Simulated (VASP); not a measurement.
# Be3ZnSe (R-3m) in VASP: notebook

Be3ZnSe is run at these levels: PBE; tasks: single point, relaxation of cell and atoms.

Everything below comes from runs of VASP 6.6.1. Logs are shortened: lines on timing, memory, paths and dates and some standing lists are left out, and cuts for length are marked.

## (1) The cell of the first run

The structure is trigonal, space group R-3m (No. 166). The conventional cell has a = 4.597 Å, b = 4.597 Å, c = 12.871 Å, α = 90.00°, β = 90.00°, γ = 120.00°. Be (site symmetry 2/m) has 4 Be at 2.30 Å and 2 Se at 2.30 Å and 2 Zn at 2.52 Å within 3.0 Å. Zn (site symmetry -3m) has 6 Be at 2.52 Å and 6 Se at 3.41 Å within 3.5 Å. Se (site symmetry -3m) has 6 Be at 2.30 Å within 3.0 Å.

The cell was generated, and may not be a known phase.

## (2) Single point, PBE

Contents of INCAR:

```
SYSTEM = Be3ZnSe
ALGO = Normal
EDIFF = 1E-6
ENCUT = 600
GGA = PE
GGA_COMPAT = .False.
ISIF = 2
ISMEAR = 0
LASPH = .True.
LCHARG = .False.
LREAL = .False.
LWAVE = .False.
NBANDS = 20
NELM = 120
PREC = Accurate
SIGMA = 0.2
```

Contents of KPOINTS:

```
k-points
0
Gamma
  4 4 4
  0 0 0
```

Contents of POSCAR:

```
Be3ZnSe
1.0
    2.2987153060      1.3271639007      4.2904523270
   -2.2987153060      1.3271639007      4.2904523270
    0.0000000000     -2.6543278014      4.2904523270
Be Zn Se
3 1 1
Direct
    0.5000000000      0.5000000000      0.0000000000
    0.0000000000      0.5000000000      0.5000000000
    0.5000000000      0.0000000000      0.5000000000
    0.5000000000      0.5000000000      0.5000000000
    0.0000000000      0.0000000000      0.0000000000
```

Potentials or basis: VASP PAW PBE potentials, release 64 (Be, Zn, Se).

The run is started by

```bash
cat potpaw_PBE.64/Be/POTCAR potpaw_PBE.64/Zn/POTCAR potpaw_PBE.64/Se/POTCAR > POTCAR
mpirun -np 1 vasp_std > vasp.out
```

OUTCAR:

```text
SYSTEM = Be3ZnSe
   EDIFF = 1E-6
   ENCUT = 600
   GGA = PE
   ISIF = 2
   ISMEAR = 0
   LASPH = .True.
   LREAL = .False.
   NELM = 120
   PREC = Accurate

 ion  position               nearest neighbor table
   1  0.500  0.500  0.000-   2 2.30   3 2.30   3 2.30   2 2.30   5 2.30   5 2.30   4 2.52   4 2.52

   2  0.000  0.500  0.500-   1 2.30   5 2.30   5 2.30   1 2.30   3 2.30   3 2.30   4 2.52   4 2.52

   3  0.500  0.000  0.500-   1 2.30   5 2.30   1 2.30   5 2.30   2 2.30   2 2.30   4 2.52   4 2.52

   4  0.500  0.500  0.500-   1 2.52   1 2.52   3 2.52   2 2.52   3 2.52   2 2.52
   5  0.000  0.000  0.000-   2 2.30   3 2.30   2 2.30   3 2.30   1 2.30   1 2.30

  LATTYP: Found a trigonal (rhomboedric) cell.
 ALAT       =     5.0451399631
 COS(alpha) =     0.5848032620

  Lattice vectors:

 A1 = (   2.2987153060,   1.3271639007,   4.2904523270)
 A2 = (  -2.2987153060,   1.3271639007,   4.2904523270)
 A3 = (   0.0000000000,  -2.6543278014,   4.2904523270)

Analysis of symmetry for initial positions (statically):
=====================================================================
 Subroutine PRICEL returns:
 Original cell was already a primitive cell.

 Routine SETGRP: Setting up the symmetry group for a
 trigonal (rhombohedral) supercell.

 Subroutine GETGRP returns: Found 12 space group operations
 (whereof 12 operations were pure point group operations)
 out of a pool of 12 trial point group operations.

The static configuration has the point symmetry D_3d.

Analysis of symmetry for dynamics (positions and initial velocities):
=====================================================================
 Subroutine PRICEL returns:
 Original cell was already a primitive cell.

 Routine SETGRP: Setting up the symmetry group for a
 trigonal (rhombohedral) supercell.

 Subroutine GETGRP returns: Found 12 space group operations
 (whereof 12 operations were pure point group operations)
 out of a pool of 12 trial point group operations.

The dynamic configuration has the point symmetry D_3d.

 Subroutine INISYM returns: Found 12 space group operations
 (whereof 12 operations are pure point group operations),
 and found     1 'primitive' translations

----------------------------------------------------------------------------------------

                                     Primitive cell

  volume of cell :      78.5352

  direct lattice vectors                    reciprocal lattice vectors
     2.298715306  1.327163901  4.290452327     0.217512799  0.125581073  0.077691886
    -2.298715306  1.327163901  4.290452327    -0.217512799  0.125581073  0.077691886
     0.000000000 -2.654327801  4.290452327     0.000000000 -0.251162146  0.077691886

  length of vectors
     5.045139963  5.045139963  5.045139963     0.262903885  0.262903885  0.262903885

  position of ions in fractional coordinates (direct lattice)
     0.500000000  0.500000000  0.000000000
     0.000000000  0.500000000  0.500000000
     0.500000000  0.000000000  0.500000000
     0.500000000  0.500000000  0.500000000
     0.000000000  0.000000000  0.000000000

  ion indices of the primitive-cell ions
   primitive index   ion index
                 1           1
                 2           2
                 3           3
                 4           4
                 5           5

----------------------------------------------------------------------------------------

 KPOINTS: k-points

Automatic generation of k-mesh.
 Grid dimensions read from file:
 generate k-points for:    4    4    4

 Generating k-lattice:

  Cartesian coordinates                     Fractional coordinates (reciprocal lattice)
     0.054378200  0.031395268  0.019422972     0.250000000  0.000000000  0.000000000
    -0.054378200  0.031395268  0.019422972     0.000000000  0.250000000  0.000000000
     0.000000000 -0.062790536  0.019422972     0.000000000  0.000000000  0.250000000

  Length of vectors
     0.065725971  0.065725971  0.065725971

  Shift w.r.t. Gamma in fractional coordinates (k-lattice)
     0.000000000  0.000000000  0.000000000

 Subroutine IBZKPT returns following result:
 ===========================================

 Found     13 irreducible k-points:

 Following reciprocal coordinates:
            Coordinates               Weight
  0.000000  0.000000  0.000000      1.000000
  0.250000 -0.000000 -0.000000      6.000000
  0.500000 -0.000000 -0.000000      3.000000
  0.250000  0.250000 -0.000000      6.000000
  0.500000  0.250000  0.000000     12.000000
 -0.250000  0.250000  0.000000      6.000000
  0.500000  0.500000 -0.000000      3.000000
  0.250000  0.250000  0.250000      2.000000
  0.500000  0.250000  0.250000      6.000000
 -0.250000  0.250000  0.250000      6.000000
  0.500000  0.500000  0.250000      6.000000
 -0.250000  0.500000  0.250000      6.000000
  0.500000  0.500000  0.500000      1.000000
   k-points           NKPTS =     13   k-points in BZ     NKDIM =     13   number of bands    NBANDS=     20
   number of dos      NEDOS =    301   number of ions     NIONS =      5
   total plane-waves  NPLWV =  64000
   dimension x,y,z NGX =    40 NGY =   40 NGZ =   40
   dimension x,y,z NGXF=    80 NGYF=   80 NGZF=   80
   ions per type =               3   1   1
   NGX,Y,Z   is equivalent  to a cutoff of  13.18, 13.18, 13.18 a.u.
   NGXF,Y,Z  is equivalent  to a cutoff of  26.36, 26.36, 26.36 a.u.
 SYSTEM =  Be3ZnSe
   PREC   = accura    normal or accurate (medium, high low for compatibility)
   ISTART =      0    job   : 0-new  1-cont  2-samecut
   ICHARG =      2    charge: 1-file 2-atom 10-const
   ISPIN  =      1    spin polarized calculation?
   LNONCOLLINEAR =      F non collinear calculations
   LSORBIT =      F    spin-orbit coupling
   LASPH  =      T    aspherical Exc in radial PAW
   ENCUT  =  600.0 eV  44.10 Ry    6.64 a.u.  10.08 10.08 10.08*2*pi/ulx,y,z
   NELM   =    120;   NELMIN=  2; NELMDL= -5     # of ELM steps
   EDIFF  = 0.1E-05   stopping-criterion for ELM
   LREAL  =      F    real-space projection
   EDIFFG = 0.1E-04   stopping-criterion for IOM
   NSW    =      0    number of steps for IOM
   IBRION =     -1    ionic relax: 0-MD 1-quasi-New 2-CG
   NFREE  =      0    steps in history (QN), initial steepest desc. (CG)
   ISIF   =      2    stress and relaxation
   ISYM   =      2    0-nonsym 1-usesym 2-fastsym
   POTIM  = 0.5000    time-step for ionic-motion
   TEBEG  =    0.0;   TEEND  =   0.0 temperature during run
   PSTRESS=    0.0 pullay stress
   NELECT =      24.0000    total number of electrons
   NUPDOWN=      -1.0000    fix difference up-down
   EMIN   =  10.00;   EMAX   =-10.00  energy-range for DOS
   EFERMI =   0.00;   METHOD = LEGACY
   ISMEAR =     0;   SIGMA  =   0.20  broadening in eV -4-tet -1-fermi 0-gaus
   EFERMI_NEDOS =   21; number of points for ismear=-14 and -15
   IALGO  =     38    algorithm
   IMIX   =      4    mixing-type and parameters
     AMIX     =   0.40;   BMIX     =  1.00
     AMIX_MAG =   1.60;   BMIX_MAG =  1.00
  volume/ion in A,a.u.               =      15.71       106.00
  Fermi-wavevector in a.u.,A,eV,Ry     =   1.102700  2.083800 16.543955  1.215946
  Thomas-Fermi vector in A             =   2.239146
   LORBIT       =      0    0 simple, 1 ext, 2 COOP (PROOUT), +10 PAW based schemes
   GGA     = PE    functional components
   LHFCALC =     F    Hartree Fock is set to
   AEXX    =    0.0000 exact exchange contribution
   IVDW    =     0    specifies the selected vdW correction
   LEPSILON=     F    determine dielectric tensor
   LRPA    =     F    only Hartree local field effects (RPA)
 non-spin polarized calculation
 Gauss-broadening in eV      SIGMA  =   0.20
  energy-cutoff  :      600.00
  volume of cell :       78.54
 maximum number of plane-waves:      2642
   NGX = 21   NGY = 21   NGZ = 21

 number of electron      23.9999999 magnetization

 Free energy of the ion-electron system (eV)
  ---------------------------------------------------
  ext. energy  EPLUGINS =         0.00000000
  ---------------------------------------------------
  free energy    TOTEN  =       -13.85793578 eV

  energy without entropy =      -13.82357798  energy(sigma->0) =      -13.84075688

 E-fermi :   3.7215     XC(G=0):  -9.4158

 val. band max:        3.4277057643   @ k =   0.2500  -0.0000  -0.0000
 cond. band min:       3.7430852853   @ k =   0.5000   0.2500   0.0000
 fundamental gap:      0.3153795210
 Fermi energy:         3.7214815044

 k-point     1 :       0.0000    0.0000    0.0000
  band No.  band energies     occupation
      1     -11.3268      2.00000
      2      -3.8707      2.00000
      3      -3.8171      2.00000
      4      -3.8171      2.00000
      5      -3.7261      2.00000
      6      -3.7261      2.00000
[... 12 lines left out ...]
     19       9.6329      0.00000
     20       9.6329      0.00000

 k-point     2 :       0.2500   -0.0000   -0.0000
  band No.  band energies     occupation
      1     -11.2094      2.00000
      2      -4.4278      2.00000
      3      -3.9085      2.00000
      4      -3.8418      2.00000
      5      -3.7410      2.00000
      6      -3.7239      2.00000
[... 12 lines left out ...]
     19      11.1324      0.00000
     20      11.5826      0.00000

 k-point     3 :       0.5000   -0.0000   -0.0000
  band No.  band energies     occupation
      1     -11.0813      2.00000
      2      -5.0711      2.00000
      3      -3.9916      2.00000
      4      -3.8572      2.00000
      5      -3.7550      2.00000
      6      -3.7134      2.00000
[... 12 lines left out ...]
     19       9.9318      0.00000
     20      12.0314      0.00000

 k-point     4 :       0.2500    0.2500   -0.0000
  band No.  band energies     occupation
      1     -11.1932      2.00000
      2      -4.3043      2.00000
      3      -3.8576      2.00000
      4      -3.8253      2.00000
      5      -3.7394      2.00000
      6      -3.7205      2.00000
[... 12 lines left out ...]
     19      10.6023      0.00000
     20      10.6750      0.00000

 k-point     5 :       0.5000    0.2500    0.0000
  band No.  band energies     occupation
      1     -11.0724      2.00000
      2      -4.6331      2.00000
      3      -4.0334      2.00000
      4      -3.8419      2.00000
      5      -3.7365      2.00000
      6      -3.7200      2.00000
[... 12 lines left out ...]
     19      10.0806      0.00000
     20      11.7855      0.00000

 k-point     6 :      -0.2500    0.2500    0.0000
  band No.  band energies     occupation
      1     -11.0894      2.00000
      2      -4.8044      2.00000
      3      -4.0111      2.00000
      4      -3.8242      2.00000
      5      -3.7425      2.00000
      6      -3.7067      2.00000
[... 12 lines left out ...]
     19      10.8646      0.00000
     20      10.8857      0.00000

 k-point     7 :       0.5000    0.5000   -0.0000
  band No.  band energies     occupation
      1     -11.0622      2.00000
      2      -4.3646      2.00000
      3      -3.9688      2.00000
      4      -3.8181      2.00000
      5      -3.8176      2.00000
      6      -3.7051      2.00000
[... 12 lines left out ...]
     19       9.6022      0.00000
     20      11.2481      0.00000

 k-point     8 :       0.2500    0.2500    0.2500
  band No.  band energies     occupation
      1     -11.2615      2.00000
      2      -3.9111      2.00000
      3      -3.8612      2.00000
      4      -3.8612      2.00000
      5      -3.7638      2.00000
      6      -3.7638      2.00000
[... 12 lines left out ...]
     19      10.5069      0.00000
     20      10.5069      0.00000

 k-point     9 :       0.5000    0.2500    0.2500
  band No.  band energies     occupation
      1     -11.1466      2.00000
      2      -4.3207      2.00000
      3      -3.9522      2.00000
      4      -3.8243      2.00000
      5      -3.7764      2.00000
      6      -3.7418      2.00000
[... 12 lines left out ...]
     19      10.9329      0.00000
     20      11.4197      0.00000

 k-point    10 :      -0.2500    0.2500    0.2500
  band No.  band energies     occupation
      1     -11.0719      2.00000
      2      -4.8123      2.00000
      3      -3.9144      2.00000
      4      -3.8556      2.00000
      5      -3.7415      2.00000
      6      -3.7123      2.00000
[... 12 lines left out ...]
     19      11.0520      0.00000
     20      11.8910      0.00000

 k-point    11 :       0.5000    0.5000    0.2500
  band No.  band energies     occupation
      1     -11.1298      2.00000
      2      -4.0120      2.00000
      3      -3.9587      2.00000
      4      -3.8665      2.00000
      5      -3.7996      2.00000
      6      -3.7536      2.00000
[... 12 lines left out ...]
     19      10.0767      0.00000
     20      11.5091      0.00000

 k-point    12 :      -0.2500    0.5000    0.2500
  band No.  band energies     occupation
      1     -11.0553      2.00000
      2      -4.2702      2.00000
      3      -4.1674      2.00000
      4      -3.8523      2.00000
      5      -3.7567      2.00000
      6      -3.7294      2.00000
[... 12 lines left out ...]
     19      10.1654      0.00000
     20      11.8065      0.00000

 k-point    13 :       0.5000    0.5000    0.5000
  band No.  band energies     occupation
      1     -11.1933      2.00000
      2      -3.9615      2.00000
      3      -3.9237      2.00000
      4      -3.9237      2.00000
      5      -3.7730      2.00000
      6      -3.7730      2.00000
[... 12 lines left out ...]
     19      10.0364      0.00000
     20      10.9508      0.00000

------------------------ aborting loop because EDIFF is reached ----------------------------------------

  FORCE on cell =-STRESS in cart. coord.  units (eV):
  Direction    XX          YY          ZZ          XY          YZ          ZX
  --------------------------------------------------------------------------------------
  -------------------------------------------------------------------------------------
  Total        0.0846312      0.0846312      0.3018383      0.0000000     -0.0000000      0.0000000
  in kB        1.7265422      1.7265422      6.1577324      0.0000000     -0.0000000      0.0000000
  external PRESSURE =       3.2036056 kB  Pullay stress =       0.0000000 kB

 VOLUME and BASIS-vectors are now :
 -----------------------------------------------------------------------------
  energy-cutoff  :      600.00
  volume of cell :       78.54
      direct lattice vectors                 reciprocal lattice vectors
     2.298715306  1.327163901  4.290452327     0.217512799  0.125581073  0.077691886
    -2.298715306  1.327163901  4.290452327    -0.217512799  0.125581073  0.077691886
     0.000000000 -2.654327801  4.290452327     0.000000000 -0.251162146  0.077691886

 POSITION                                       TOTAL-FORCE (eV/Angst)
 -----------------------------------------------------------------------------------
      0.00000      1.32716      4.29045        -0.000000      0.000000     -0.000000
     -1.14936     -0.66358      4.29045        -0.000000      0.000000     -0.000000
      1.14936     -0.66358      4.29045        -0.000000      0.000000      0.000000
      0.00000      0.00000      6.43568         0.000000     -0.000000      0.000000
      0.00000      0.00000      0.00000        -0.000000      0.000000     -0.000000
 -----------------------------------------------------------------------------------
    total drift:                               -0.000000      0.000000     -0.000000

  FREE ENERGIE OF THE ION-ELECTRON SYSTEM (eV)
  ---------------------------------------------------
  free  energy   TOTEN  =       -13.8579357831 eV

  energy  without entropy=      -13.8235779823  energy(sigma->0) =      -13.84075688
```

Wall time 35 s (1 thread of Intel Xeon (Emerald Rapids), shared host); peak memory 0.25 GiB.

What came out:

* Free energy: -13.8579 eV
* Pressure: 0.3 GPa
* Band gap on the k mesh: zero (bands 12 and 13 overlap by 1.63 eV)

Stress tensor (GPa, compression positive):
```
0.17 0.00 0.00
0.00 0.17 0.00
0.00 0.00 0.62
```

Caveat: the k points lie up to 0.41 Å⁻¹ apart, too coarse for converged energies and pressures of a metal.

## (3) Relaxation of cell and atoms, PBE

This run uses another cell than the first one, of 15.80 Å³/atom.

Contents of INCAR:

```
SYSTEM = Be3ZnSe
PREC     = Accurate       ! precision mode
ENCUT    = 600            ! plane-wave cutoff, eV
EDIFF    = 1E-7           ! SCF threshold, eV
ISMEAR   = 0              ! smearing method
SIGMA    = 0.2            ! smearing width, eV
LREAL    = .FALSE.        ! projectors in reciprocal space
LASPH    = .TRUE.         ! aspherical terms in the spheres
NELM     = 120            ! most SCF steps
ALGO     = Normal         ! electronic algorithm
ISIF     = 3              ! what is computed and relaxed
LWAVE    = .FALSE.        ! write WAVECAR
LCHARG   = .FALSE.        ! write CHGCAR
GGA      = PE             ! functional
IBRION   = 2              ! ionic algorithm
NSW      = 36             ! ionic steps
EDIFFG   = -0.08          ! ionic threshold
GGA_COMPAT= .FALSE.      
NELMIN   = 4
```

Contents of KPOINTS:

```
Automatic mesh
0
G
  4 4 4
  0 0 0
```

Changes to POSCAR since step 2:

```diff
@@ -2,5 +2,5 @@
 1.0
-    2.2987153060      1.3271639007      4.2904523270
-   -2.2987153060      1.3271639007      4.2904523270
-    0.0000000000     -2.6543278014      4.2904523270
+    2.6023119700      1.5024455200      3.3672452400
+   -2.6023119700      1.5024455200      3.3672452400
+    0.0000000000     -3.0048910400      3.3672452400
 Be Zn Se
```

Potentials or basis: VASP PAW PBE potentials, release 64 (Be, Zn, Se).

The run is started by

```bash
cat potpaw_PBE.64/Be/POTCAR potpaw_PBE.64/Zn/POTCAR potpaw_PBE.64/Se/POTCAR > POTCAR
mpirun -np 1 vasp_std > vasp.out
```

Run time: 3.2 min. Hardware: 1 thread of Intel Xeon 8481C, shared host; peak memory 0.23 GiB.

It converged, with:

```yaml
Free_energy: -13.8545 eV
Relaxed_volume: 15.79 Å³/atom
Relaxed_cell: a = 5.040 Å, b = 5.040 Å, c = 5.040 Å, α = 54.51°, β = 54.51°, γ = 54.51°
Space_group_after_relaxing_to_0.1_Å: R-3m (No. 166)
Energy_gained_by_relaxing: 253.2 meV/atom
Ionic_steps: 8
Pressure_after_relaxing: -0.2 GPa
Band_gap_on_the_k_mesh: zero (bands 12 and 13 overlap by 2.01 eV)
```

Stress tensor (GPa, compression positive):
```
-0.66  0.00  0.00
 0.00 -0.66  0.00
 0.00  0.00  0.67
```

The path:
| step | energy change (eV) | largest force (eV/Å) | pressure (GPa) | volume (Å³) |
| --- | --- | --- | --- | --- |
| 1 | 0.0000 | 0.0000 | -3.65 | 78.99 |
| 2 | -0.2549 | 0.0000 | -0.50 | 74.87 |
| 3 | -0.5198 | 0.0000 | 7.89 | 67.35 |
| 4 | -0.6670 | 0.0000 | 8.06 | 67.35 |
| 5 | -0.8753 | 0.0000 | 11.32 | 67.01 |
| 6 | -1.0817 | 0.0000 | 7.08 | 70.45 |
| 7 | -1.2625 | 0.0000 | 0.53 | 77.85 |
| 8 | -1.2658 | 0.0000 | -0.21 | 78.97 |

Final structure:
```cif
data_structure
_symmetry_space_group_name_H-M 'P 1'
_symmetry_Int_Tables_number 1
_cell_length_a 5.0405
_cell_length_b 5.0405
_cell_length_c 5.0405
_cell_angle_alpha 54.514
_cell_angle_beta 54.514
_cell_angle_gamma 54.514
_cell_volume 78.97
loop_
_atom_site_label
_atom_site_type_symbol
_atom_site_fract_x
_atom_site_fract_y
_atom_site_fract_z
_atom_site_occupancy
Be1 Be 0.50000 0.50000 0.00000 1
Be2 Be 0.00000 0.50000 0.50000 1
Be3 Be 0.50000 0.00000 0.50000 1
Zn1 Zn 0.50000 0.50000 0.50000 1
Se1 Se 0.00000 0.00000 0.00000 1
```

Levels at points of the mesh, in eV from the Fermi level:
```tsv
k point	band 9	band 10	band 11	band 12	band 13	band 14	band 15	band 16
(0.00, 0.00, 0.00)	-5.48	-4.51	-2.74	1.13	1.45	1.45	2.14	2.14
(0.50, 0.00, 0.00)	-4.37	-3.63	-1.66	-1.44	0.59	1.65	2.06	2.81
(0.50, 0.50, 0.00)	-5.43	-4.30	-2.47	0.62	1.84	2.76	2.86	3.16
(0.50, 0.50, 0.50)	-5.98	-4.11	-2.83	0.13	0.13	0.30	4.87	4.87
```

Caveat: the k points lie up to 0.41 Å⁻¹ apart in the final cell, too coarse for converged energies and pressures of a metal.

The gap in the log of VASP goes by the Fermi energy; the results here count the filled bands.